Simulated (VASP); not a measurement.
# Si (Fd-3m) in VASP: further runs

Si is run at these levels: PBE; tasks: single point.

Program: VASP 6.6.1. These are calculated values, not measurements. Logs are shortened: lines on timing, memory, paths and dates and some standing lists are left out, and cuts for length are marked.

## Step 1: The cell of the first run

It takes space group Fd-3m (No. 227, cubic). The conventional cell has a = 5.470 Å, b = 5.470 Å, c = 5.470 Å, α = 90.00°, β = 90.00°, γ = 90.00°. Within 3.1 Å of Si (site symmetry -43m) lie 4 Si at 2.37 Å.

## Step 2: Single point, PBE

Contents of INCAR:

```
SYSTEM = Si
PREC     = Accurate       ! precision mode
ENCUT    = 500            ! plane-wave cutoff, eV
EDIFF    = 1E-6           ! SCF threshold, eV
ISMEAR   = 0              ! smearing method
SIGMA    = 0.02           ! smearing width, eV
LREAL    = .False.        ! projectors in reciprocal space
LASPH    = .True.         ! aspherical terms in the spheres
NELM     = 120            ! most SCF steps
ALGO     = Normal         ! electronic algorithm
ISIF     = 2              ! what is computed and relaxed
LWAVE    = .False.        ! write WAVECAR
LCHARG   = .False.        ! write CHGCAR
GGA      = PE             ! functional
NBANDS   = 11             ! bands
GGA_COMPAT= .False.
```

Contents of KPOINTS:

```
regular mesh
0
Gamma
  10 10 10
  0 0 0
```

Contents of POSCAR:

```
Si
1.0
    0.0000000000      2.7351079805      2.7351079805
    2.7351079805      0.0000000000      2.7351079805
    2.7351079805      2.7351079805      0.0000000000
Si
2
Direct
    0.7500000000      0.7500000000      0.7500000000
    0.5000000000      0.5000000000      0.5000000000
```

Potentials or basis: VASP PAW PBE potentials, release 64 (Si).

Launch:

```bash
$ cat potpaw_PBE.64/Si/POTCAR > POTCAR
$ mpirun -np 1 vasp_std > vasp.out
```

OUTCAR:

```text
SYSTEM = Si
   PREC = Accurate
   ENCUT = 500
   EDIFF = 1E-6
   ISMEAR = 0
   LREAL = .False.
   LASPH = .True.
   NELM = 120
   ISIF = 2
   GGA = PE

 ion  position               nearest neighbor table
   1  0.750  0.750  0.750-   2 2.37   2 2.37   2 2.37   2 2.37
   2  0.500  0.500  0.500-   1 2.37   1 2.37   1 2.37   1 2.37

  LATTYP: Found a face centered cubic cell.
 ALAT       =     5.4702159610

  Lattice vectors:

 A1 = (   0.0000000000,   2.7351079805,   2.7351079805)
 A2 = (   2.7351079805,   0.0000000000,   2.7351079805)
 A3 = (   2.7351079805,   2.7351079805,   0.0000000000)

Analysis of symmetry for initial positions (statically):
=====================================================================
 Subroutine PRICEL returns:
 Original cell was already a primitive cell.

 Routine SETGRP: Setting up the symmetry group for a
 face centered cubic supercell.

 Subroutine GETGRP returns: Found 48 space group operations
 (whereof 24 operations were pure point group operations)
 out of a pool of 48 trial point group operations.

The static configuration has the point symmetry T_d .
 The point group associated with its full space group is O_h .

Analysis of symmetry for dynamics (positions and initial velocities):
=====================================================================
 Subroutine PRICEL returns:
 Original cell was already a primitive cell.

 Routine SETGRP: Setting up the symmetry group for a
 face centered cubic supercell.

 Subroutine GETGRP returns: Found 48 space group operations
 (whereof 24 operations were pure point group operations)
 out of a pool of 48 trial point group operations.

The dynamic configuration has the point symmetry T_d .
 The point group associated with its full space group is O_h .

 Subroutine INISYM returns: Found 48 space group operations
 (whereof 24 operations are pure point group operations),
 and found     1 'primitive' translations

----------------------------------------------------------------------------------------

                                     Primitive cell

  volume of cell :      40.9217

  direct lattice vectors                    reciprocal lattice vectors
     0.000000000  2.735107981  2.735107981    -0.182808139  0.182808139  0.182808139
     2.735107981  0.000000000  2.735107981     0.182808139 -0.182808139  0.182808139
     2.735107981  2.735107981  0.000000000     0.182808139  0.182808139 -0.182808139

  length of vectors
     3.868026801  3.868026801  3.868026801     0.316632985  0.316632985  0.316632985

  position of ions in fractional coordinates (direct lattice)
     0.750000000  0.750000000  0.750000000
     0.500000000  0.500000000  0.500000000

  ion indices of the primitive-cell ions
   primitive index   ion index
                 1           1
                 2           2

----------------------------------------------------------------------------------------

 KPOINTS: regular mesh

Automatic generation of k-mesh.
 Grid dimensions read from file:
 generate k-points for:   10   10   10

 Generating k-lattice:

  Cartesian coordinates                     Fractional coordinates (reciprocal lattice)
    -0.018280814  0.018280814  0.018280814     0.100000000  0.000000000  0.000000000
     0.018280814 -0.018280814  0.018280814     0.000000000  0.100000000  0.000000000
     0.018280814  0.018280814 -0.018280814     0.000000000  0.000000000  0.100000000

  Length of vectors
     0.031663298  0.031663298  0.031663298

  Shift w.r.t. Gamma in fractional coordinates (k-lattice)
     0.000000000  0.000000000  0.000000000

 Subroutine IBZKPT returns following result:
 ===========================================

 Found     47 irreducible k-points:

 Following reciprocal coordinates:
            Coordinates               Weight
  0.000000  0.000000  0.000000      1.000000
  0.100000  0.000000  0.000000      8.000000
  0.200000  0.000000  0.000000      8.000000
  0.300000  0.000000  0.000000      8.000000
  0.400000  0.000000  0.000000      8.000000
  0.500000  0.000000  0.000000      4.000000
[... 16 lines left out ...]
  0.300000  0.300000  0.000000      6.000000
  0.400000  0.300000  0.000000     24.000000
 [... further k-points ...]
   k-points           NKPTS =     47   k-points in BZ     NKDIM =     47   number of bands    NBANDS=     11
   number of dos      NEDOS =    301   number of ions     NIONS =      2
   total plane-waves  NPLWV =  21952
   dimension x,y,z NGX =    28 NGY =   28 NGZ =   28
   dimension x,y,z NGXF=    56 NGYF=   56 NGZF=   56
   ions per type =               2
   NGX,Y,Z   is equivalent  to a cutoff of  12.03, 12.03, 12.03 a.u.
   NGXF,Y,Z  is equivalent  to a cutoff of  24.07, 24.07, 24.07 a.u.
 SYSTEM =  Si
   PREC   = accura    normal or accurate (medium, high low for compatibility)
   ISTART =      0    job   : 0-new  1-cont  2-samecut
   ICHARG =      2    charge: 1-file 2-atom 10-const
   ISPIN  =      1    spin polarized calculation?
   LNONCOLLINEAR =      F non collinear calculations
   LSORBIT =      F    spin-orbit coupling
   LASPH  =      T    aspherical Exc in radial PAW
   ENCUT  =  500.0 eV  36.75 Ry    6.06 a.u.   7.05  7.05  7.05*2*pi/ulx,y,z
   NELM   =    120;   NELMIN=  2; NELMDL= -5     # of ELM steps
   EDIFF  = 0.1E-05   stopping-criterion for ELM
   LREAL  =      F    real-space projection
   EDIFFG = 0.1E-04   stopping-criterion for IOM
   NSW    =      0    number of steps for IOM
   IBRION =     -1    ionic relax: 0-MD 1-quasi-New 2-CG
   NFREE  =      0    steps in history (QN), initial steepest desc. (CG)
   ISIF   =      2    stress and relaxation
   ISYM   =      2    0-nonsym 1-usesym 2-fastsym
   POTIM  = 0.5000    time-step for ionic-motion
   TEBEG  =    0.0;   TEEND  =   0.0 temperature during run
   PSTRESS=    0.0 pullay stress
   NELECT =       8.0000    total number of electrons
   NUPDOWN=      -1.0000    fix difference up-down
   EMIN   =  10.00;   EMAX   =-10.00  energy-range for DOS
   EFERMI =   0.00;   METHOD = LEGACY
   ISMEAR =     0;   SIGMA  =   0.02  broadening in eV -4-tet -1-fermi 0-gaus
   EFERMI_NEDOS =   21; number of points for ismear=-14 and -15
   IALGO  =     38    algorithm
   IMIX   =      4    mixing-type and parameters
     AMIX     =   0.40;   BMIX     =  1.00
     AMIX_MAG =   1.60;   BMIX_MAG =  1.00
  volume/ion in A,a.u.               =      20.46       138.08
  Fermi-wavevector in a.u.,A,eV,Ry     =   0.950139  1.795502 12.282844  0.902764
  Thomas-Fermi vector in A             =   2.078487
   LORBIT       =      0    0 simple, 1 ext, 2 COOP (PROOUT), +10 PAW based schemes
   GGA     = PE    functional components
   LHFCALC =     F    Hartree Fock is set to
   AEXX    =    0.0000 exact exchange contribution
   IVDW    =     0    specifies the selected vdW correction
   LEPSILON=     F    determine dielectric tensor
   LRPA    =     F    only Hartree local field effects (RPA)
 non-spin polarized calculation
 Gauss-broadening in eV      SIGMA  =   0.02
  energy-cutoff  :      500.00
  volume of cell :       40.92
 maximum number of plane-waves:      1056
   NGX = 15   NGY = 15   NGZ = 15

 number of electron       8.0000000 magnetization

 Free energy of the ion-electron system (eV)
  ---------------------------------------------------
  ext. energy  EPLUGINS =         0.00000000
  ---------------------------------------------------
  free energy    TOTEN  =       -10.84918056 eV

  energy without entropy =      -10.84918056  energy(sigma->0) =      -10.84918056

 E-fermi :   5.7073     XC(G=0):  -9.3242

 val. band max:        5.6078743492   @ k =   0.0000   0.0000   0.0000
 cond. band min:       6.2271123702   @ k =   0.4000   0.4000   0.0000
 fundamental gap:      0.6192380210
 Fermi energy:         5.7073189435

 k-point     1 :       0.0000    0.0000    0.0000
  band No.  band energies     occupation
      1      -6.2013      2.00000
      2       5.6079      2.00000
      3       5.6079      2.00000
      4       5.6079      2.00000
      5       8.1645      0.00000
      6       8.1645      0.00000
      7       8.1645      0.00000
      8       8.7324      0.00000
      9      13.3167      0.00000
     10      13.3167      0.00000
     11      13.4819      0.00000

 k-point     2 :       0.1000    0.0000    0.0000
  band No.  band energies     occupation
      1      -6.0728      2.00000
      2       4.4659      2.00000
      3       5.4143      2.00000
      4       5.4143      2.00000
      5       8.1285      0.00000
      6       8.4501      0.00000
      7       8.4501      0.00000
      8       9.7046      0.00000
      9      12.9672      0.00000
     10      12.9672      0.00000
     11      14.0113      0.00000

 k-point     3 :       0.2000    0.0000    0.0000
  band No.  band energies     occupation
      1      -5.6936      2.00000
      2       2.6269      2.00000
      3       5.0408      2.00000
      4       5.0408      2.00000
      5       7.7577      0.00000
      6       8.9517      0.00000
      7       8.9517      0.00000
      8      11.4795      0.00000
      9      12.6566      0.00000
     10      12.6566      0.00000
     11      14.6807      0.00000

 k-point     4 :       0.3000    0.0000    0.0000
  band No.  band energies     occupation
      1      -5.0907      2.00000
      2       0.8700      2.00000
      3       4.7109      2.00000
      4       4.7109      2.00000
      5       7.3939      0.00000
      6       9.1327      0.00000
      7       9.1327      0.00000
      8      13.1027      0.00000
      9      13.1815      0.00000
     10      13.1815      0.00000
     11      14.4270      0.00000

 k-point     5 :       0.4000    0.0000    0.0000
  band No.  band energies     occupation
      1      -4.3617      2.00000
      2      -0.5771      2.00000
      3       4.5011      2.00000
      4       4.5011      2.00000
      5       7.1540      0.00000
      6       9.0288      0.00000
      7       9.0288      0.00000
      8      13.4113      0.00000
      9      14.5427      0.00000
     10      14.5427      0.00000
     11      15.5135      0.00000
[... 211 lines left out ...]
 k-point    21 :      -0.3000    0.2000    0.0000
  band No.  band energies     occupation
      1      -4.1765      2.00000
      2      -0.0500      2.00000
      3       2.2265      2.00000
      4       4.3177      2.00000
      5       8.0476      0.00000
      6      10.1114      0.00000
      7      10.1675      0.00000
      8      12.2215      0.00000
      9      12.4202      0.00000
     10      15.0560      0.00000
     11      17.4254      0.00000

 k-point    22 :      -0.2000    0.2000    0.0000
  band No.  band energies     occupation
      1      -4.8787      2.00000
      2       1.1624      2.00000
      3       2.6771      2.00000
      4       4.7774      2.00000
      5       8.4570      0.00000
      6       9.5724      0.00000
      7       9.8757      0.00000
      8      11.2613      0.00000
      9      11.7402      0.00000
     10      16.2056      0.00000
     11      16.2252      0.00000

 k-point    23 :       0.3000    0.3000    0.0000
  band No.  band energies     occupation
      1      -4.6809      2.00000
      2       1.2041      2.00000
      3       3.4275      2.00000
      4       3.4275      2.00000
      5       6.4984      0.00000
      6       8.0450      0.00000
      7      12.1760      0.00000
      8      12.1760      0.00000
      9      14.5069      0.00000
     10      15.0299      0.00000
     11      17.9198      0.00000

 k-point    24 :       0.4000    0.3000    0.0000
  band No.  band energies     occupation
      1      -4.0802      2.00000
      2       0.2162      2.00000
      3       2.8168      2.00000
      4       3.2260      2.00000
      5       6.6858      0.00000
      6       7.8743      0.00000
      7      12.4592      0.00000
      8      12.6007      0.00000
      9      16.0147      0.00000
     10      16.1401      0.00000
     11      17.6234      0.00000

 [... further k-points ...]

------------------------ aborting loop because EDIFF is reached ----------------------------------------

  FORCE on cell =-STRESS in cart. coord.  units (eV):
  Direction    XX          YY          ZZ          XY          YZ          ZX
  --------------------------------------------------------------------------------------
  -------------------------------------------------------------------------------------
  Total       -0.0194069     -0.0194069     -0.0194069      0.0000000     -0.0000000     -0.0000000
  in kB       -0.7598233     -0.7598233     -0.7598233      0.0000000     -0.0000000     -0.0000000
  external PRESSURE =      -0.7598233 kB  Pullay stress =       0.0000000 kB

 VOLUME and BASIS-vectors are now :
 -----------------------------------------------------------------------------
  energy-cutoff  :      500.00
  volume of cell :       40.92
      direct lattice vectors                 reciprocal lattice vectors
     0.000000000  2.735107981  2.735107981    -0.182808139  0.182808139  0.182808139
     2.735107981  0.000000000  2.735107981     0.182808139 -0.182808139  0.182808139
     2.735107981  2.735107981  0.000000000     0.182808139  0.182808139 -0.182808139

 POSITION                                       TOTAL-FORCE (eV/Angst)
 -----------------------------------------------------------------------------------
      4.10266      4.10266      4.10266         0.000000      0.000000     -0.000000
      2.73511      2.73511      2.73511        -0.000000     -0.000000      0.000000
 -----------------------------------------------------------------------------------
    total drift:                               -0.000000      0.000000     -0.000000

  FREE ENERGIE OF THE ION-ELECTRON SYSTEM (eV)
  ---------------------------------------------------
  free  energy   TOTEN  =       -10.8491805559 eV

  energy  without entropy=      -10.8491805559  energy(sigma->0) =      -10.84918056
```

Wall time 10 s (1 thread of Intel Xeon 8481C, shared host); peak memory 0.15 GiB.

Results:

* Free energy: -10.8492 eV
* Pressure: -0.1 GPa
* Band gap on the k mesh: 0.62 eV (least direct gap 2.56 eV)

A k mesh can miss the band edges.

## Step 3: Single point, PBE (22.30 Å³/atom)

This run uses another cell than the first one, of 22.30 Å³/atom.

Contents of INCAR:

```
ALGO = Normal ; EDIFF = 1E-6
ENCUT = 500 ; GGA = PE
GGA_COMPAT = F ; ISIF = 2
ISMEAR = 0 ; LASPH = T
LCHARG = T ; LELF = T
LREAL = F ; LVHAR = T
LWAVE = F ; NBANDS = 11
NELM = 120 ; PREC = Accurate
SIGMA = 0.02
```

Contents of KPOINTS:

```
k-points
0
Gamma
  10 10 10
```

Contents of POSCAR:

```
Si
1.0
    0.0000000000      2.8148157734      2.8148157734
    2.8148157734      0.0000000000      2.8148157734
    2.8148157734      2.8148157734      0.0000000000
Si
2
Direct
    0.7500000000      0.7500000000      0.7500000000
    0.5000000000      0.5000000000      0.5000000000
```

Potentials or basis: VASP PAW PBE potentials, release 64 (Si).

Launch:

```bash
$ cat potpaw_PBE.64/Si/POTCAR > POTCAR
$ mpirun -np 1 vasp_std > vasp.out
```

It took 21 s on 1 thread of Intel Xeon 8481C, shared host; peak memory 0.17 GiB.

It converged, with:

```
Free energy            : -10.7690 eV
Pressure               : -6.4 GPa
Band gap on the k mesh : 0.75 eV (least direct gap 2.18 eV)
```

Levels at points of the mesh, in eV from the valence-band top:
```csv
k point,band 1,band 2,band 3,band 4,band 5,band 6,band 7,band 8
"(0.00, 0.00, 0.00)",-11.25,0.00,0.00,0.00,2.18,2.51,2.51,2.51
"(0.50, 0.00, 0.00)",-9.18,-6.50,-1.10,-1.10,1.16,3.37,3.37,7.57
"(0.50, 0.50, 0.00)",-7.49,-7.49,-2.57,-2.57,0.90,0.90,9.21,9.21
```

Caveat: the cell stands under tension. A k mesh can miss the band edges.

## Step 4: Single point, PBE

Contents of INCAR:

```
SYSTEM = Si
PREC     = Accurate       ! precision mode
ENCUT    = 500            ! plane-wave cutoff, eV
EDIFF    = 1E-6           ! SCF threshold, eV
ISMEAR   = 0              ! smearing method
SIGMA    = 0.02           ! smearing width, eV
LREAL    = .FALSE.        ! projectors in reciprocal space
LASPH    = .TRUE.         ! aspherical terms in the spheres
NELM     = 120            ! most SCF steps
ALGO     = Normal         ! electronic algorithm
ISIF     = 2              ! what is computed and relaxed
LWAVE    = .FALSE.        ! write WAVECAR
LCHARG   = .FALSE.        ! write CHGCAR
GGA      = PE             ! functional
NBANDS   = 11             ! bands
GGA_COMPAT= .FALSE.
```

Contents of KPOINTS:

```
Automatic mesh
0
G
  8 8 8
  0 0 0
```

Contents of POSCAR:

```
Si
1.0
    0.0000000000      2.7351079805      2.7351079805
    2.7351079805      0.0000000000      2.7351079805
    2.7351079805      2.7351079805      0.0000000000
Si
2
Direct
    0.7500000000      0.7500000000      0.7500000000
    0.5000000000      0.5000000000      0.5000000000
```

Launch:

```bash
$ cat potpaw_PBE.64/Si/POTCAR > POTCAR
$ mpirun -np 1 vasp_std > vasp.out
```

Run time: 5.5 s. Hardware: 1 thread of Intel Xeon 8481C, shared host; peak memory 0.15 GiB.

Results (log left out):

* Free energy: -10.8461 eV
* Pressure: -0.1 GPa
* Band gap on the k mesh: 0.65 eV (least direct gap 2.56 eV)

Levels at points of the mesh, in eV from the valence-band top:
| k point | band 2 | band 3 | band 4 | band 5 | band 6 | band 7 |
| --- | --- | --- | --- | --- | --- | --- |
| (0.00, 0.00, 0.00) | 0.00 | 0.00 | 0.00 | 2.56 | 2.56 | 2.56 |
| (0.50, 0.00, 0.00) | -6.87 | -1.18 | -1.18 | 1.46 | 3.35 | 3.35 |
| (0.50, 0.50, 0.00) | -7.74 | -2.79 | -2.79 | 0.75 | 0.75 | 9.93 |

(Part 1 of 2 ends here.)
